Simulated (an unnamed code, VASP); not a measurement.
Two plane-wave programs on FeO

INCAR

```
SYSTEM = FeO
AGGAC    = 1.0          
AGGAX    = 1.0          
ALDAC    = 0.0          
ALDAX    = 1.0          
ALGO     = Normal         ! electronic algorithm
EDIFF    = 1E-6           ! SCF threshold, eV
ENCUT    = 700            ! plane-wave cutoff, eV
GGA      = B5             ! functional
GGA_COMPAT= .FALSE.      
ISIF     = 2              ! what is computed and relaxed
ISMEAR   = -1             ! smearing method
ISPIN    = 2              ! spin polarisation
IVDW     = 13             ! dispersion correction
LASPH    = .TRUE.         ! aspherical terms in the spheres
LCHARG   = .FALSE.        ! write CHGCAR
LMAXMIX  = 4              ! l up to which the mixer works
LORBIT   = 11             ! projections on sites
LREAL    = .FALSE.        ! projectors in reciprocal space
LWAVE    = .FALSE.        ! write WAVECAR
MAGMOM   = 3 0            ! initial moments
NBANDS   = 22             ! bands
NELM     = 200            ! most SCF steps
PREC     = Accurate       ! precision mode
SIGMA    = 0.05           ! smearing width, eV
VDW_A1   = 0.44488865   
VDW_A2   = 4.0933009    
VDW_S6   = 1.0          
VDW_S8   = 2.34076671
```

The input KPOINTS:

```
k-points
0
G
  11 11 11
  0 0 0
```

POSCAR

```
FeO
1.0
    0.0000000000      2.1554000000      2.1554000000
    2.1554000000      0.0000000000      2.1554000000
    2.1554000000      2.1554000000      0.0000000000
Fe O
1 1
Direct
    0.0000000000      0.0000000000      0.0000000000
    0.5000000000      0.5000000000      0.5000000000
```

Contents of input.yaml:

```yaml
crystal:
  lattice:
    - [0.0, 2.1554, 2.1554]
    - [2.1554, 0.0, 2.1554]
    - [2.1554, 2.1554, 0.0]
  atoms:
    - { symbol: Fe, position: [0.0, 0.0, 0.0], spin: 3.0 }
    - { symbol: O, position: [0.5, 0.5, 0.5] }
hamiltonian:
  xc: blyp
  pseudopotentials: { kind: paw }
  dispersion: d4
magnetization:
  spin_polarized: true
kpoints:
  mp_grid: { grid: [11, 11, 11] }
scf:
  occupations: { method: fermi_dirac, width: 0.05 }
output:
  forces: true
  stress: true
  eigenvalues: true
```

Alike in both runs: task single point; functional BLYP; dispersion D4; k mesh 11 × 11 × 11; occupations fermi-dirac, width 0.05 eV; collinear spin.

```csv
,VASP,unnamed code
version,VASP 6.6.1,unnamed code
potentials or method,"VASP PAW PBE potentials, release 64 (Fe_sv, O)",unnamed-code PAW
plane-wave cutoff (eV),700,420
valence electrons in the cell,22,22
```

|  | VASP | unnamed code | unnamed code less VASP |
| --- | --- | --- | --- |
| gap on the k mesh at the Fermi level (eV) | none | none | - |
| pressure (GPa) | -3.0 | -2.0 | +0.94 |
| net moment per atom (μB) | 2.00 | 2.00 | 0.000 |
| size of the moment on the site where the two differ most (μB) | 0.32 | 0.34 | +0.024 |

VASP's potentials were made for PBE, not for BLYP. Site moments also hang on the region over which each program counts them. A gap of «none» marks a metal or a gap that the smearing closes.

Time and hardware:

- unnamed code: 1.9 s of wall time on 2 threads of an AMD EPYC 7B13 (Zen 3), started by `dft run input.yaml --threads 2 --pin off --max-ram 5120MiB --backend cpu --events-out ev --progress --plain --runs-dir out`.

Each run was timed once on a host shared with other jobs, which can slow it. A run may also have computed things that aren't shown. The unnamed code was a development build. These times show the scale of the cost.
